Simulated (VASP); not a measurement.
# KCmS2 (R-3m) in VASP: notebook

Runs on KCmS2. Level: PBE. Tasks: relaxation of shape and atoms at fixed volume, single point.

Everything below comes from runs of VASP 6.6.1. Logs are shortened: lines on timing, memory, paths and dates and some standing lists are left out, and cuts for length are marked.

### Step 1. The cell of the first run

It takes space group R-3m (No. 166, trigonal). The conventional cell has a = 4.141 Å, b = 4.141 Å, c = 22.115 Å, α = 90.00°, β = 90.00°, γ = 120.00°. Within 4.4 Å of K (site symmetry -3m) lie 6 S at 3.24 Å and 6 K at 4.14 Å and 6 Cm at 4.39 Å. Cm (site symmetry -3m) has 6 S at 2.83 Å within 3.7 Å. S (site symmetry 3m) has 3 Cm at 2.83 Å and 3 K at 3.24 Å and 3 S at 3.84 Å within 3.9 Å.

### Step 2. Relaxation of shape and atoms at fixed volume, PBE, collinear spin

Input file INCAR:

```
SYSTEM = KCmS2
ALGO     = Normal         ! electronic algorithm
EDIFF    = 1E-7           ! SCF threshold, eV
EDIFFG   = -0.01          ! ionic threshold
ENCUT    = 600            ! plane-wave cutoff, eV
GGA      = PE             ! functional
IBRION   = 2              ! ionic algorithm
ISIF     = 4              ! what is computed and relaxed
ISMEAR   = 0              ! smearing method
ISPIN    = 2              ! spin polarisation
LASPH    = .TRUE.         ! aspherical terms in the spheres
LCHARG   = .FALSE.        ! write CHGCAR
LMAXMIX  = 6              ! l up to which the mixer works
LORBIT   = 11             ! projections on sites
LREAL    = .FALSE.        ! projectors in reciprocal space
LWAVE    = .FALSE.        ! write WAVECAR
MAGMOM   = 0 7.3 0 0      ! initial moments
NELM     = 150            ! most SCF steps
NSW      = 60             ! ionic steps
PREC     = Accurate       ! precision mode
SIGMA    = 0.05           ! smearing width, eV
```

Input file KPOINTS:

```
k-points
0
G
  6 6 6
  0 0 0
```

Input file POSCAR:

```
KCmS2
1.0
    2.0703590888      1.1953223772      7.3717385397
   -2.0703590888      1.1953223772      7.3717385397
    0.0000000000     -2.3906447545      7.3717385397
K Cm S
1 1 2
Direct
    0.5000000000      0.5000000000      0.5000000000
    0.0000000000      0.0000000000      0.0000000000
    0.2652578628      0.2652578628      0.2652578628
    0.7347421372      0.7347421372      0.7347421372
```

Potentials or basis: VASP PAW PBE potentials, release 64 (K_sv, Cm, S).

Started as:

```bash
> cat potpaw_PBE.64/K_sv/POTCAR potpaw_PBE.64/Cm/POTCAR potpaw_PBE.64/S/POTCAR > POTCAR
> mpirun -np 1 vasp_std > vasp.out
```

OUTCAR:

```text
SYSTEM = KCmS2
   EDIFF = 1E-7
   EDIFFG = -0.01
   ENCUT = 600
   GGA = PE
   IBRION = 2
   ISIF = 4
   ISMEAR = 0
   ISPIN = 2
   LASPH = .TRUE.
   LORBIT = 11
   LREAL = .FALSE.
   NELM = 150
   NSW = 60
   PREC = Accurate

 ion  position               nearest neighbor table
   1  0.500  0.500  0.500-   3 3.24   3 3.24   4 3.24   4 3.24   3 3.24   4 3.24
   2  0.000  0.000  0.000-   4 2.83   4 2.83   3 2.83   3 2.83   4 2.83   3 2.83
   3  0.265  0.265  0.265-   2 2.83   2 2.83   2 2.83   1 3.24   1 3.24   1 3.24
   4  0.735  0.735  0.735-   2 2.83   2 2.83   2 2.83   1 3.24   1 3.24   1 3.24

  LATTYP: Found a trigonal (rhomboedric) cell.
 ALAT       =     7.7496910545
 COS(alpha) =     0.8572577391

  Lattice vectors:

 A1 = (   2.0703590888,   1.1953223772,   7.3717385397)
 A2 = (  -2.0703590888,   1.1953223772,   7.3717385397)
 A3 = (   0.0000000000,  -2.3906447545,   7.3717385397)

Analysis of symmetry for initial positions (statically):
=====================================================================
 Subroutine PRICEL returns:
 Original cell was already a primitive cell.

 Routine SETGRP: Setting up the symmetry group for a
 trigonal (rhombohedral) supercell.

 Subroutine GETGRP returns: Found 12 space group operations
 (whereof 12 operations were pure point group operations)
 out of a pool of 12 trial point group operations.

The static configuration has the point symmetry D_3d.

Analysis of symmetry for dynamics (positions and initial velocities):
=====================================================================
 Subroutine PRICEL returns:
 Original cell was already a primitive cell.

 Routine SETGRP: Setting up the symmetry group for a
 trigonal (rhombohedral) supercell.

 Subroutine GETGRP returns: Found 12 space group operations
 (whereof 12 operations were pure point group operations)
 out of a pool of 12 trial point group operations.

The dynamic configuration has the point symmetry D_3d.

Analysis of structural, dynamic, and magnetic symmetry:
=====================================================================
 Subroutine PRICEL returns:
 Original cell was already a primitive cell.

 Routine SETGRP: Setting up the symmetry group for a
 trigonal (rhombohedral) supercell.

 Subroutine GETGRP returns: Found 12 space group operations
 (whereof 12 operations were pure point group operations)
 out of a pool of 12 trial point group operations.

The overall configuration has the point symmetry D_3d.

 Subroutine INISYM returns: Found 12 space group operations
 (whereof 12 operations are pure point group operations),
 and found     1 'primitive' translations

----------------------------------------------------------------------------------------

                                     Primitive cell

  volume of cell :     109.4591

  direct lattice vectors                    reciprocal lattice vectors
     2.070359089  1.195322377  7.371738540     0.241503999  0.139432399  0.045217737
    -2.070359089  1.195322377  7.371738540    -0.241503999  0.139432399  0.045217737
     0.000000000 -2.390644754  7.371738540     0.000000000 -0.278864798  0.045217737

  length of vectors
     7.749691054  7.749691054  7.749691054     0.282507025  0.282507025  0.282507025

  position of ions in fractional coordinates (direct lattice)
     0.500000000  0.500000000  0.500000000
     0.000000000  0.000000000  0.000000000
     0.265257863  0.265257863  0.265257863
     0.734742137  0.734742137  0.734742137

  ion indices of the primitive-cell ions
   primitive index   ion index
                 1           1
                 2           2
                 3           3
                 4           4

----------------------------------------------------------------------------------------

 KPOINTS: k-points

Automatic generation of k-mesh.
 Grid dimensions read from file:
 generate k-points for:    6    6    6

 Generating k-lattice:

  Cartesian coordinates                     Fractional coordinates (reciprocal lattice)
     0.040250667  0.023238733  0.007536289     0.166666667  0.000000000 -0.000000000
    -0.040250667  0.023238733  0.007536289     0.000000000  0.166666667 -0.000000000
     0.000000000 -0.046477466  0.007536289    -0.000000000 -0.000000000  0.166666667

  Length of vectors
     0.047084504  0.047084504  0.047084504

  Shift w.r.t. Gamma in fractional coordinates (k-lattice)
     0.000000000  0.000000000  0.000000000

 Subroutine IBZKPT returns following result:
 ===========================================

 Found     32 irreducible k-points:

 Following reciprocal coordinates:
            Coordinates               Weight
  0.000000  0.000000  0.000000      1.000000
  0.166667  0.000000  0.000000      6.000000
  0.333333  0.000000  0.000000      6.000000
  0.500000  0.000000  0.000000      3.000000
  0.166667  0.166667  0.000000      6.000000
  0.333333  0.166667  0.000000     12.000000
[... 16 lines left out ...]
[... 16 lines left out ...]
   LNONCOLLINEAR =      F non collinear calculations
   LSORBIT =      F    spin-orbit coupling
   LASPH  =      T    aspherical Exc in radial PAW
   ENCUT  =  600.0 eV  44.10 Ry    6.64 a.u.  15.48 15.48 15.48*2*pi/ulx,y,z
   NELM   =    150;   NELMIN=  2; NELMDL= -5     # of ELM steps
   EDIFF  = 0.1E-06   stopping-criterion for ELM
   LREAL  =      F    real-space projection
   EDIFFG = -.1E-01   stopping-criterion for IOM
   NSW    =     60    number of steps for IOM
   IBRION =      2    ionic relax: 0-MD 1-quasi-New 2-CG
   NFREE  =      1    steps in history (QN), initial steepest desc. (CG)
   ISIF   =      4    stress and relaxation
   ISYM   =      2    0-nonsym 1-usesym 2-fastsym
   POTIM  = 0.5000    time-step for ionic-motion
   TEBEG  =    0.0;   TEEND  =   0.0 temperature during run
   PSTRESS=    0.0 pullay stress
   NELECT =      39.0000    total number of electrons
   NUPDOWN=      -1.0000    fix difference up-down
   EMIN   =  10.00;   EMAX   =-10.00  energy-range for DOS
[... 5 lines left out ...]
     AMIX     =   0.40;   BMIX     =  1.00
     AMIX_MAG =   1.60;   BMIX_MAG =  1.00
  volume/ion in A,a.u.               =      27.36       184.67
  Fermi-wavevector in a.u.,A,eV,Ry     =   1.160591  2.193198 18.326648  1.346971
  Thomas-Fermi vector in A             =   2.297172
   LORBIT       =     11    0 simple, 1 ext, 2 COOP (PROOUT), +10 PAW based schemes
   GGA     = PE    functional components
   LHFCALC =     F    Hartree Fock is set to
   AEXX    =    0.0000 exact exchange contribution
   IVDW    =     0    specifies the selected vdW correction
   LEPSILON=     F    determine dielectric tensor
   LRPA    =     F    only Hartree local field effects (RPA)
 conjugate gradient relaxation of ions
 spin polarized calculation
 Gauss-broadening in eV      SIGMA  =   0.05
  energy-cutoff  :      600.00
  volume of cell :      109.46
 maximum number of plane-waves:      3689
 NGX is ok and might be reduce to    64
   NGX = 31   NGY = 31   NGZ = 31

--------------------------------------- Ionic step        1  -------------------------------------------

 number of electron      39.0000001 magnetization       7.0000391

 Free energy of the ion-electron system (eV)
  ---------------------------------------------------
  ext. energy  EPLUGINS =         0.00000000
  ---------------------------------------------------
  free energy    TOTEN  =       -34.10554425 eV

  energy without entropy =      -34.10554425  energy(sigma->0) =      -34.10554425

------------------------ aborting loop because EDIFF is reached ----------------------------------------

  FORCE on cell =-STRESS in cart. coord.  units (eV):
  Direction    XX          YY          ZZ          XY          YZ          ZX
  --------------------------------------------------------------------------------------
  -------------------------------------------------------------------------------------
  Total       -0.0752534     -0.0752534     -0.0015581      0.0000000      0.0000000      0.0000000
  in kB       -1.1015005     -1.1015005     -0.0228058      0.0000000      0.0000000      0.0000000
  external PRESSURE =      -0.7419356 kB  Pullay stress =       0.0000000 kB
[... 61 lines left out ...]
  energy  without entropy=      -34.1056025048  energy(sigma->0) =      -34.10560250

--------------------------------------- Ionic step        3  -------------------------------------------

 number of electron      39.0000001 magnetization       7.0000001

 Free energy of the ion-electron system (eV)
  ---------------------------------------------------
  ext. energy  EPLUGINS =         0.00000000
  ---------------------------------------------------
  free energy    TOTEN  =       -34.10564110 eV

  energy without entropy =      -34.10564110  energy(sigma->0) =      -34.10564110

 E-fermi :   4.1357     XC(G=0):  -9.0066

 val. band max:        3.8212221306   @ k =   0.0000   0.0000   0.0000
 cond. band min:       5.2892699385   @ k =   0.5000   0.5000   0.0000
 fundamental gap:      1.4680478079
 Fermi energy:         4.1357004075

 spin component 1

 k-point     1 :       0.0000    0.0000    0.0000
  band No.  band energies     occupation
      1     -47.3942      1.00000
      2     -25.8536      1.00000
      3     -17.3504      1.00000
      4     -17.1246      1.00000
      5     -17.1246      1.00000
      6      -9.4604      1.00000
[... 709 lines left out ...]
     26       8.4043      0.00000
     27       9.1747      0.00000

 [... further k-points ...]

 spin component 2

 k-point     1 :       0.0000    0.0000    0.0000
  band No.  band energies     occupation
      1     -43.6755      1.00000
      2     -25.8519      1.00000
      3     -14.7650      1.00000
      4     -14.4330      1.00000
      5     -14.4330      1.00000
      6      -9.4470      1.00000
[... 742 lines left out ...]
  FREE ENERGIE OF THE ION-ELECTRON SYSTEM (eV)
  ---------------------------------------------------
  free  energy   TOTEN  =       -34.1056410974 eV

  energy  without entropy=      -34.1056410974  energy(sigma->0) =      -34.10564110

 reached required accuracy - stopping structural energy minimisation

 total charge

# of ion       s       p       d       f       tot
--------------------------------------------------
    1        1.960   5.584   0.031   0.000   7.575
    2        2.149   6.284   0.625   7.041  16.098
    3        1.322   2.441   0.000   0.000   3.763
    4        1.322   2.441   0.000   0.000   3.763
--------------------------------------------------
tot          6.753  16.750   0.656   7.041  31.200

 magnetization (x)

# of ion       s       p       d       f       tot
--------------------------------------------------
    1        0.000   0.000   0.001   0.000   0.002
    2        0.022  -0.104   0.098   6.693   6.709
    3       -0.002  -0.015   0.000   0.000  -0.016
    4       -0.002  -0.015   0.000   0.000  -0.016
--------------------------------------------------
tot          0.019  -0.133   0.100   6.693   6.678
```

It took 50 min on 1 thread of Intel Xeon Platinum 8259CL at 2.50GHz (Skylake/Cascade Lake), shared host; peak memory 1 GiB.

Results:

```
Free energy                                           : -34.1056 eV
Energy gained by relaxing                             : 0.0 meV/atom
Ionic steps                                           : 3
Pressure after relaxing                               : 0.0 GPa
Band gap on the k mesh                                : 1.47 eV (least direct gap 1.76 eV)
Net moment                                            : 7.00 μB per cell
Site moments                                          : K +0.00; Cm +6.71; S -0.02 μB
Valence electrons inside the program's atomic spheres : K 7.58; Cm 16.10; S 3.76
```

Final structure:
```
K Cm S
1.0
     2.06862    1.19432    7.38417
    -2.06862    1.19432    7.38417
     0.00000   -2.38863    7.38417
K Cm S
1 1 2
Direct
  0.50000 0.50000 0.50000
  0.00000 0.00000 0.00000
  0.26536 0.26536 0.26536
  0.73464 0.73464 0.73464
```

Caveat: the magnetic or orbital state may not be the lowest; spin-orbit coupling is left out, which moves the levels of the heavy elements.

### Step 3. Single point, PBE, collinear spin

This run uses another cell than the first one, of 30.33 Å³/atom.

Input file INCAR:

```
SYSTEM = KCmS2
ALGO = Normal
EDIFF = 1E-7
ENCUT = 520
GGA = PE
ISIF = 2
ISMEAR = 0
ISPIN = 2
LASPH = .True.
LCHARG = .False.
LMAXMIX = 6
LORBIT = 11
LREAL = .False.
LWAVE = .False.
MAGMOM = 0 7 0 0
NBANDS = 32
NELM = 150
PREC = Accurate
SIGMA = 0.05
```

Input file KPOINTS:

```
k-points
0
Gamma
  6 6 6
  0 0 0
```

Input file POSCAR:

```
KCmS2
1.0
    2.1288496636      1.2290919263      7.7285366431
   -2.1288496636      1.2290919263      7.7285366431
    0.0000000000     -2.4581838527      7.7285366431
K Cm S
1 1 2
Direct
    0.5000000000      0.5000000000      0.5000000000
    0.0000000000      0.0000000000      0.0000000000
    0.2667000000      0.2667000000      0.2667000000
    0.7333000000      0.7333000000      0.7333000000
```

Potentials or basis: VASP PAW PBE potentials, release 64 (K_sv, Cm, S).

Started as:

```bash
> cat potpaw_PBE.64/K_sv/POTCAR potpaw_PBE.64/Cm/POTCAR potpaw_PBE.64/S/POTCAR > POTCAR
> mpirun -np 1 vasp_std > vasp.out
```

Wall time 19 min (1 thread of Intel Xeon 6975P-C (Granite Rapids), shared host); peak memory 0.81 GiB.

The run converged. Its results:

```
Free energy                                           : -33.9571 eV
Pressure                                              : -3.9 GPa
Largest force                                         : 0.282 eV/Å
Band gap on the k mesh                                : 1.75 eV (least direct gap 1.78 eV)
Net moment                                            : 7.00 μB per cell
Site moments                                          : K +0.00; Cm +6.72; S -0.02 μB
Valence electrons inside the program's atomic spheres : K 7.56; Cm 15.99; S 3.73
```

Forces on the atoms (eV/Å):
```
K    0.000  0.000  0.000
Cm   0.000  0.000  0.000
S    0.000  0.000  0.282
S    0.000  0.000 -0.282
```

Stress tensor (GPa, compression positive):
```
-3.79  0.00  0.00
 0.00 -3.79  0.00
 0.00  0.00 -4.04
```

Levels at points of the mesh, in eV from the valence-band top:
Spin up:
```csv
k point,band 19,band 20,band 21,band 22,band 23,band 24,band 25,band 26,band 27,band 28
"(0.00, 0.00, 0.00)",-1.95,-1.85,-0.20,0.00,0.00,2.29,2.93,2.93,3.10,5.07
"(0.50, 0.00, 0.00)",-1.85,-1.83,-1.82,-0.87,-0.64,2.08,4.31,4.53,4.79,5.48
"(0.50, 0.50, 0.00)",-1.88,-1.82,-1.81,-0.66,-0.60,1.78,4.03,4.76,4.80,5.05
"(0.50, 0.50, 0.50)",-1.95,-1.85,-0.72,-0.07,-0.07,2.70,2.98,2.98,4.05,4.70
```
Spin down:
| k point | band 13 | band 14 | band 15 | band 16 | band 17 | band 18 | band 19 | band 20 |
| --- | --- | --- | --- | --- | --- | --- | --- | --- |
| (0.00, 0.00, 0.00) | -1.86 | -1.14 | -0.88 | -0.88 | 1.78 | 1.94 | 1.94 | 2.13 |
| (0.50, 0.00, 0.00) | -1.69 | -1.67 | -1.43 | -1.19 | 1.82 | 1.83 | 1.88 | 1.96 |
| (0.50, 0.50, 0.00) | -1.71 | -1.68 | -1.25 | -1.15 | 1.81 | 1.83 | 1.90 | 1.98 |
| (0.50, 0.50, 0.50) | -1.83 | -1.71 | -0.93 | -0.93 | 1.75 | 1.94 | 1.94 | 2.13 |

Caveat: the magnetic or orbital state may not be the lowest; the cell stands under tension; spin-orbit coupling is left out, which moves the levels of the heavy elements. A k mesh can miss the band edges.

### Step 4. Single point, PBE, collinear spin

This run uses another cell than the first one, of 30.33 Å³/atom.

Input file INCAR:

```
PREC = Accurate ; ENCUT = 520
EDIFF = 1E-7 ; ISMEAR = 0
SIGMA = 0.05 ; LREAL = False
LASPH = True ; NELM = 150
ALGO = Normal ; ISIF = 2
LWAVE = False ; LCHARG = False
ISPIN = 2 ; MAGMOM = 0 7.36 0 0
LORBIT = 11 ; LMAXMIX = 6
GGA = PE ; NBANDS = 32
```

Input file KPOINTS:

```
regular mesh
0
Gamma
  6 6 6
```

Input file POSCAR:

```
KCmS2
1.0
    2.1330515674      1.2315178966      7.6981177053
   -2.1330515674      1.2315178966      7.6981177053
    0.0000000000     -2.4630357932      7.6981177053
K Cm S
1 1 2
Direct
    0.5000000000      0.5000000000      0.5000000000
    0.0000000000      0.0000000000      0.0000000000
    0.2685786256      0.2685786256      0.2685786256
    0.7314213744      0.7314213744      0.7314213744
```

Started as:

```bash
> cat potpaw_PBE.64/K_sv/POTCAR potpaw_PBE.64/Cm/POTCAR potpaw_PBE.64/S/POTCAR > POTCAR
> mpirun -np 1 vasp_std > vasp.out
```

It took 16 min on 1 thread of Intel Xeon 6975P-C (Granite Rapids), shared host; peak memory 0.82 GiB.

It converged, with:

```yaml
Free_energy: -33.9699 eV
Pressure: -3.4 GPa
Largest_force: 0.011 eV/Å
Band_gap_on_the_k_mesh: 1.77 eV (least direct gap 1.81 eV)
Net_moment: 7.00 μB per cell
Site_moments: K +0.00; Cm +6.71; S -0.01 μB
Valence_electrons_inside_the_program's_atomic_spheres: K 7.55; Cm 16.02; S 3.74
```

Forces on the atoms (eV/Å):
```
K    0.000  0.000  0.000
Cm   0.000  0.000  0.000
S    0.000  0.000  0.011
S    0.000  0.000 -0.011
```

Stress tensor (GPa, compression positive):
```
-3.43  0.00  0.00
 0.00 -3.43  0.00
 0.00  0.00 -3.22
```

Levels at points of the mesh, in eV from the valence-band top:
Spin up:
| k point | band 21 | band 22 | band 23 | band 24 | band 25 | band 26 |
| --- | --- | --- | --- | --- | --- | --- |
| (0.00, 0.00, 0.00) | -0.18 | 0.00 | 0.00 | 2.22 | 2.90 | 2.90 |
| (0.50, 0.00, 0.00) | -1.78 | -0.84 | -0.66 | 2.11 | 4.17 | 4.44 |
| (0.50, 0.50, 0.00) | -1.77 | -0.63 | -0.63 | 1.80 | 3.89 | 4.70 |
| (0.50, 0.50, 0.50) | -0.69 | -0.06 | -0.06 | 2.67 | 2.95 | 2.95 |
Spin down:
```tsv
k point	band 12	band 13	band 14	band 15	band 16	band 17	band 18	band 19	band 20	band 21
(0.00, 0.00, 0.00)	-2.00	-2.00	-1.18	-0.93	-0.93	1.81	1.96	1.96	2.16	2.49
(0.50, 0.00, 0.00)	-1.98	-1.75	-1.70	-1.46	-1.25	1.85	1.85	1.89	1.99	2.00
(0.50, 0.50, 0.00)	-1.92	-1.79	-1.69	-1.27	-1.21	1.84	1.85	1.91	2.00	2.01
(0.50, 0.50, 0.50)	-1.97	-1.97	-1.74	-0.98	-0.98	1.77	1.96	1.96	2.16	2.31
```

Caveat: the magnetic or orbital state may not be the lowest; the cell stands under tension; spin-orbit coupling is left out, which moves the levels of the heavy elements. A k mesh can miss the band edges.

### Step 5. Overview

```tsv
task	cell	cutoff (eV)	gap on the mesh (eV)	pressure (GPa)	moment (μB)	largest force (eV/Å)
relaxation of shape and atoms at fixed volume	relaxed from a = 7.750 Å, angles 31.0°, 4 atoms, atomic positions A	600	1.47	0.0	7.00	-
single point	a = 8.110 Å, angles 30.4°, 4 atoms, atomic positions B	520	1.75	-3.9	7.00	0.28
single point	a = 8.083 Å, angles 30.6°, 4 atoms, atomic positions C	520	1.77	-3.4	7.00	0.01
```

Alike in all rows: level PBE; potentials or basis VASP PAW PBE potentials, release 64 (K_sv, Cm, S); spin collinear; k mesh 6 × 6 × 6; smearing gaussian 0.05 eV.

Caveats: the magnetic or orbital state may not be the lowest; spin-orbit coupling is left out, which moves the levels of the heavy elements; the cell stands under tension (at least some runs).

Total energies depend on the potentials used, so only differences within one code and one set of settings carry meaning.
